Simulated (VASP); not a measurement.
A run of VASP 6.6.1 is set up as follows.

POSCAR

```
TiO2
1.0
   -1.8889684055      1.8889684055      4.7917103733
    1.8889684055     -1.8889684055      4.7917103733
    1.8889684055      1.8889684055     -4.7917103733
Ti O
2 4
Direct
    0.7500000000      0.2500000000      0.5000000000
    0.0000000000      0.0000000000      0.0000000000
    0.7927180424      0.7927180424      0.0000000000
    0.5427180424      0.0427180424      0.5000000000
    0.9572819576      0.4572819576      0.5000000000
    0.2072819576      0.2072819576      0.0000000000
```

Contents of INCAR.step1:

```
SYSTEM = TiO2
PREC = Accurate ; ENCUT = 520
ISMEAR = -1 ; SIGMA = 0.05
LREAL = .False. ; LASPH = .True.
NELM = 80 ; NBANDS = 33
GGA = PE ; ALGO = Normal
EDIFF = 1E-4 ; LWAVE = .True.
LCHARG = .False.
```

The input INCAR.step2:

```
SYSTEM = TiO2
PREC = Accurate ; ENCUT = 520
EDIFF = 1E-6 ; ISMEAR = -1
SIGMA = 0.05 ; LREAL = .False.
LASPH = .True. ; NELM = 80
ALGO = Normal ; ISIF = 2
LWAVE = .False. ; LCHARG = .True.
METAGGA = R2SCAN ; LMIXTAU = .True.
LELF = .True. ; LVHAR = .True.
NBANDS = 33 ; ISTART = 1
```

Contents of KPOINTS:

```
Automatic mesh
0
Gamma
  10 10 10
  0 0 0
```

Potentials or basis: VASP PAW PBE potentials, release 64 (Ti_sv, O).

Launch:

```console
$ cat potpaw_PBE.64/Ti_sv/POTCAR potpaw_PBE.64/O/POTCAR > POTCAR
$ cp INCAR.step1 INCAR
$ mpirun -np 1 vasp_std > vasp.out
$ cp INCAR.step2 INCAR
$ mpirun -np 1 vasp_std > vasp.out
```

(1) Predict the largest force.

(2) What does it give for the band gap on the k mesh?

Answers

(1) 0.027 eV/Å.

(2) 2.56 eV (least direct gap 2.89 eV).

Caveat: the PAW data sets were made with another functional, which shifts forces and pressure a little.

The r2SCAN single point behind this (6 atoms in its input) took 19 min of wall time on one MPI rank of Intel Xeon Platinum 8559C (Emerald Rapids). The host was shared with other jobs.
